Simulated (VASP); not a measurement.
# Zn (Immm) in VASP: further runs, part 3 of 3

VASP 6.6.1. The steps go on from the part before.

## 4. Single point, PBE (engineering shear strain xy -0.1400, normal strain along z +0.0000)

The input, INCAR:

```
SYSTEM = Zn
PREC = Accurate ; ENCUT = 520
EDIFF = 1E-6 ; ISMEAR = 0
SIGMA = 0.15 ; LREAL = .False.
LASPH = .True. ; NELM = 100
ALGO = Fast ; ISIF = 2
LWAVE = .False. ; LCHARG = .False.
GGA = PE ; NBANDS = 12
```

The input, KPOINTS:

```
regular mesh
0
Gamma
  20 20 20
  0 0 0
```

The input, POSCAR:

```
Zn
1.0
   -0.1375037539      1.9643393415      1.9643393415
    1.9643393415     -0.1375037539      1.9643393415
    1.8268355876      1.8268355876      0.0000000000
Zn
1
Direct
    0.0000000000      0.0000000000      0.0000000000
```

Potentials or basis: VASP PAW PBE potentials, release 64 (Zn).

Command:

```sh
$ cat potpaw_PBE.64/Zn/POTCAR > POTCAR
$ mpirun -np 1 vasp_std > vasp.out
```

OUTCAR:

```text
SYSTEM = Zn
   PREC = Accurate
   ENCUT = 520
   EDIFF = 1E-6
   ISMEAR = 0
   LREAL = .False.
   LASPH = .True.
   NELM = 100
   ISIF = 2
   GGA = PE

 ion  position               nearest neighbor table
   1  0.000  0.000  0.000-

  LATTYP: Found a body centered orthorhombic cell.
 ALAT       =     2.5835356642
 B/A-ratio  =     1.1505376344
 C/A-ratio  =     1.5206597445

  Lattice vectors:

 A1 = (   0.1375037539,  -1.9643393415,  -1.9643393415)
 A2 = (  -0.1375037539,   1.9643393415,  -1.9643393415)
 A3 = (   1.9643393415,  -0.1375037539,   1.9643393415)

Analysis of symmetry for initial positions (statically):
=====================================================================
 Subroutine PRICEL returns:
 Original cell was already a primitive cell.

 Routine SETGRP: Setting up the symmetry group for a
 body centered orthorhombic supercell.

 Subroutine GETGRP returns: Found  8 space group operations
 (whereof  8 operations were pure point group operations)
 out of a pool of  8 trial point group operations.

The static configuration has the point symmetry D_2h.

Analysis of symmetry for dynamics (positions and initial velocities):
=====================================================================
 Subroutine PRICEL returns:
 Original cell was already a primitive cell.

 Routine SETGRP: Setting up the symmetry group for a
 body centered orthorhombic supercell.

 Subroutine GETGRP returns: Found  8 space group operations
 (whereof  8 operations were pure point group operations)
 out of a pool of  8 trial point group operations.

The dynamic configuration has the point symmetry D_2h.

 Subroutine INISYM returns: Found  8 space group operations
 (whereof  8 operations are pure point group operations),
 and found     1 'primitive' translations

----------------------------------------------------------------------------------------

[... 116 lines left out ...]
   LHFCALC =     F    Hartree Fock is set to
   AEXX    =    0.0000 exact exchange contribution
   IVDW    =     0    specifies the selected vdW correction
   LEPSILON=     F    determine dielectric tensor
   LRPA    =     F    only Hartree local field effects (RPA)
 non-spin polarized calculation
 RMM-DIIS sequential band-by-band and
 Gauss-broadening in eV      SIGMA  =   0.15
  energy-cutoff  :      520.00
  volume of cell :       15.09
 maximum number of plane-waves:       418
 NGX is ok and might be reduce to    24

 number of electron      12.0000005 magnetization

 Free energy of the ion-electron system (eV)
  ---------------------------------------------------
  ext. energy  EPLUGINS =         0.00000000
  ---------------------------------------------------
  free energy    TOTEN  =        -1.08674557 eV

  energy without entropy =       -1.08361915  energy(sigma->0) =       -1.08518236

 E-fermi :   3.1110     XC(G=0): -11.5956

 val. band max:        3.1055297713   @ k =  -0.4000   0.4000   0.0000
 cond. band min:       3.1138302051   @ k =  -0.2000   0.5000   0.4000
 fundamental gap:      0.0083004338
 Fermi energy:         3.1109954334

 k-point     1 :       0.0000    0.0000    0.0000
  band No.  band energies     occupation
      1      -7.2878      2.00000
      2      -4.7096      2.00000
      3      -4.6634      2.00000
      4      -4.3437      2.00000
      5      -4.1199      2.00000
      6      -4.1168      2.00000
      7      18.7557      0.00000
      8      19.1959      0.00000
      9      21.8210      0.00000
     10      23.2149      0.00000
     11      24.5992      0.00000
     12      24.6629      0.00000
[... 331 lines left out ...]
 k-point    24 :      -0.3500    0.0500    0.0000
  band No.  band energies     occupation
      1      -5.3870      2.00000
      2      -4.6860      2.00000
      3      -4.3210      2.00000
      4      -4.0618      2.00000
      5      -3.9164      2.00000
      6      -2.8971      2.00000
      7       4.7598      0.00000
      8      16.2595      0.00000
      9      21.4960      0.00000
     10      22.9638      0.00000
     11      24.7548      0.00000
     12      24.9191      0.00000

 [... further k-points ...]

------------------------ aborting loop because EDIFF is reached ----------------------------------------

  FORCE on cell =-STRESS in cart. coord.  units (eV):
  Direction    XX          YY          ZZ          XY          YZ          ZX
  --------------------------------------------------------------------------------------
  -------------------------------------------------------------------------------------
  Total        0.1818775      0.1818775      0.0327808      0.0462983      0.0000000      0.0000000
  in kB       19.3171583     19.3171583      3.4816395      4.9173290      0.0000000      0.0000000
  external PRESSURE =      14.0386520 kB  Pullay stress =       0.0000000 kB

 VOLUME and BASIS-vectors are now :
 -----------------------------------------------------------------------------
  energy-cutoff  :      520.00
  volume of cell :       15.09
      direct lattice vectors                 reciprocal lattice vectors
    -0.137503754  1.964339341  1.964339341    -0.237886454  0.237886454  0.254538505
     1.964339341 -0.137503754  1.964339341     0.237886454 -0.237886454  0.254538505
     1.826835588  1.826835588  0.000000000     0.273697318  0.273697318 -0.254538505

 POSITION                                       TOTAL-FORCE (eV/Angst)
 -----------------------------------------------------------------------------------
      0.00000      0.00000      0.00000         0.000000      0.000000      0.000000
 -----------------------------------------------------------------------------------
    total drift:                                0.000000      0.000000      0.000000

  FREE ENERGIE OF THE ION-ELECTRON SYSTEM (eV)
  ---------------------------------------------------
  free  energy   TOTEN  =        -1.0867455740 eV

  energy  without entropy=       -1.0836191474  energy(sigma->0) =       -1.08518236
```

stdout:

```text
POSCAR found type information on POSCAR Zn
 POSCAR found :  1 types and       1 ions
 scaLAPACK will be used
 LDA part: xc-table for (Slater+PW92), standard interpolation
 POSCAR, INCAR and KPOINTS ok, starting setup
 FFT: planning ... GRIDC
 FFT: planning ... GRID_SOFT
 FFT: planning ... GRID
 WAVECAR not read
 entering main loop
WARNING in EDDRMM: call to ZHEGV failed, returncode =   8  4     10
WARNING in EDDRMM: call to ZHEGV failed, returncode =   6  3     11
WARNING in EDDRMM: call to ZHEGV failed, returncode =   8  4     10
```

It took 53 s on 1 thread of Intel Xeon 6975P-C (Granite Rapids), shared host; peak memory 0.3 GiB.

What came out:

```
Free energy            : -1.0867 eV
Pressure               : 1.4 GPa
Band gap on the k mesh : zero (bands 6 and 7 overlap by 4.33 eV)
```

Stress tensor (GPa, compression positive):
```
1.93 0.49 0.00
0.49 1.93 0.00
0.00 0.00 0.35
```

Levels at points of the mesh, in eV from the Fermi level:
```tsv
k point	band 4	band 5	band 6	band 7	band 8	band 9
(0.00, 0.00, 0.00)	-7.45	-7.23	-7.23	15.64	16.08	18.71
(0.50, 0.00, 0.00)	-7.10	-6.93	-3.32	-2.25	15.20	17.67
(0.50, 0.50, 0.00)	-6.91	-6.90	-1.02	1.68	5.90	10.13
(0.00, 0.00, 0.50)	-7.03	-6.87	-2.41	-0.34	13.59	14.17
(0.50, 0.00, 0.50)	-6.94	-6.83	-0.93	1.92	8.56	8.57
```

Caveat: the cell differs from its parent crystal (engineering shear strain xy -0.1400, normal strain along z +0.0000).

## 5. Single point, PBE (engineering shear strain xy -0.0933, normal strain along z +0.0000)

The input, INCAR:

```
  PREC = Accurate
  ENCUT = 520
  EDIFF = 1E-6
  ISMEAR = 0
  SIGMA = 0.15
  LREAL = False
  LASPH = True
  NELM = 100
  ALGO = Fast
  ISIF = 2
  LWAVE = False
  LCHARG = True
  GGA = PE
  LELF = True
  LVHAR = True
  NBANDS = 12
```

The input, KPOINTS:

```
regular mesh
0
Gamma
  20 20 20
```

The input, POSCAR:

```
Zn
1.0
   -0.0916364303      1.9643393415      1.9643393415
    1.9643393415     -0.0916364303      1.9643393415
    1.8727029112      1.8727029112      0.0000000000
Zn
1
Direct
    0.0000000000      0.0000000000      0.0000000000
```

Potentials or basis: VASP PAW PBE potentials, release 64 (Zn).

Command:

```sh
$ cat potpaw_PBE.64/Zn/POTCAR > POTCAR
$ mpirun -np 1 vasp_std > vasp.out
```

OUTCAR:

```text
PREC = Accurate
   ENCUT = 520
   EDIFF = 1E-6
   ISMEAR = 0
   LREAL = False
   LASPH = True
   NELM = 100
   ISIF = 2
   GGA = PE

 ion  position               nearest neighbor table
   1  0.000  0.000  0.000-

  LATTYP: Found a body centered orthorhombic cell.
 ALAT       =     2.6484018553
 B/A-ratio  =     1.0978654220
 C/A-ratio  =     1.4834148659

  Lattice vectors:

 A1 = (   0.0916364303,  -1.9643393415,  -1.9643393415)
 A2 = (  -0.0916364303,   1.9643393415,  -1.9643393415)
 A3 = (   1.9643393415,  -0.0916364303,   1.9643393415)

Analysis of symmetry for initial positions (statically):
=====================================================================
 Subroutine PRICEL returns:
 Original cell was already a primitive cell.

 Routine SETGRP: Setting up the symmetry group for a
 body centered orthorhombic supercell.

 Subroutine GETGRP returns: Found  8 space group operations
 (whereof  8 operations were pure point group operations)
 out of a pool of  8 trial point group operations.

The static configuration has the point symmetry D_2h.

Analysis of symmetry for dynamics (positions and initial velocities):
[... 170 lines left out ...]
      3      -4.5944      2.00000
      4      -4.4094      2.00000
      5      -4.1390      2.00000
      6      -4.1350      2.00000
      7      19.5681      0.00000
      8      19.9613      0.00000
      9      22.5398      0.00000
     10      23.4415      0.00000
     11      23.6156      0.00000
     12      23.6672      0.00000
[... 331 lines left out ...]
 k-point    24 :      -0.3500    0.0500    0.0000
  band No.  band energies     occupation
      1      -5.3249      2.00000
      2      -4.6232      2.00000
      3      -4.3808      2.00000
      4      -4.0350      2.00000
      5      -3.9415      2.00000
      6      -2.7932      2.00000
      7       5.0471      0.00000
      8      16.4947      0.00000
      9      20.6087      0.00000
     10      22.1021      0.00000
     11      24.0181      0.00000
     12      24.5467      0.00000

 [... further k-points ...]

------------------------ aborting loop because EDIFF is reached ----------------------------------------

  FORCE on cell =-STRESS in cart. coord.  units (eV):
  Direction    XX          YY          ZZ          XY          YZ          ZX
  --------------------------------------------------------------------------------------
  -------------------------------------------------------------------------------------
  Total        0.1025433      0.1025433     -0.0021135      0.0013035      0.0000000      0.0000000
  in kB       10.8613681     10.8613681     -0.2238596      0.1380708      0.0000000      0.0000000
  external PRESSURE =       7.1662922 kB  Pullay stress =       0.0000000 kB

 VOLUME and BASIS-vectors are now :
 -----------------------------------------------------------------------------
  energy-cutoff  :      520.00
  volume of cell :       15.13
      direct lattice vectors                 reciprocal lattice vectors
    -0.091636430  1.964339341  1.964339341    -0.243193527  0.243193527  0.254538505
     1.964339341 -0.091636430  1.964339341     0.243193527 -0.243193527  0.254538505
     1.872702911  1.872702911  0.000000000     0.266993764  0.266993764 -0.254538505

 POSITION                                       TOTAL-FORCE (eV/Angst)
 -----------------------------------------------------------------------------------
      0.00000      0.00000      0.00000         0.000000      0.000000      0.000000
 -----------------------------------------------------------------------------------
    total drift:                                0.000000      0.000000      0.000000

  FREE ENERGIE OF THE ION-ELECTRON SYSTEM (eV)
  ---------------------------------------------------
  free  energy   TOTEN  =        -1.0878793230 eV

  energy  without entropy=       -1.0846415279  energy(sigma->0) =       -1.08626043
```

Wall time 57 s (1 thread of Intel Xeon 6975P-C (Granite Rapids), shared host); peak memory 0.3 GiB.

Results:

```yaml
Free_energy: -1.0879 eV
Pressure: 0.7 GPa
Band_gap_on_the_k_mesh: zero (bands 6 and 7 overlap by 3.90 eV)
```

Caveat: the cell differs from its parent crystal (engineering shear strain xy -0.0933, normal strain along z +0.0000).

## 6. Summary

| cell | further INCAR settings | gap on the mesh (eV) | pressure (GPa) |
| --- | --- | --- | --- |
| a = 2.749, b = 2.749, c = 2.584 Å, angles 62.0, 62.0, 65.4°, 1 atom | ALGO = Fast; EDIFF = 1e-07; NBANDS = 12 | none | 3.3 |
| a = 2.747, b = 2.747, c = 2.648 Å, angles 61.2, 61.2, 63.9°, 1 atom | ALGO = Fast; EDIFF = 1e-06; NBANDS = 12 | none | 2.5 |
| a = 2.781, b = 2.781, c = 2.584 Å, angles 62.3, 62.3, 64.6°, 1 atom | ALGO = Fast; EDIFF = 1e-06; NBANDS = 12 | none | 1.4 |
| a = 2.780, b = 2.780, c = 2.648 Å, angles 61.5, 61.5, 63.1°, 1 atom | ALGO = Fast; EDIFF = 1e-06; NBANDS = 12 | none | 0.7 |

Alike in all rows: task single point; level PBE; potentials or basis VASP PAW PBE potentials, release 64 (Zn); no spin polarisation; k mesh 20 × 20 × 20; cutoff (eV) 520; smearing gaussian 0.15 eV.

Caveats: the cell stands under pressure (at least some runs).

Total energies depend on the potentials used, so only differences within one code and one set of settings carry meaning.
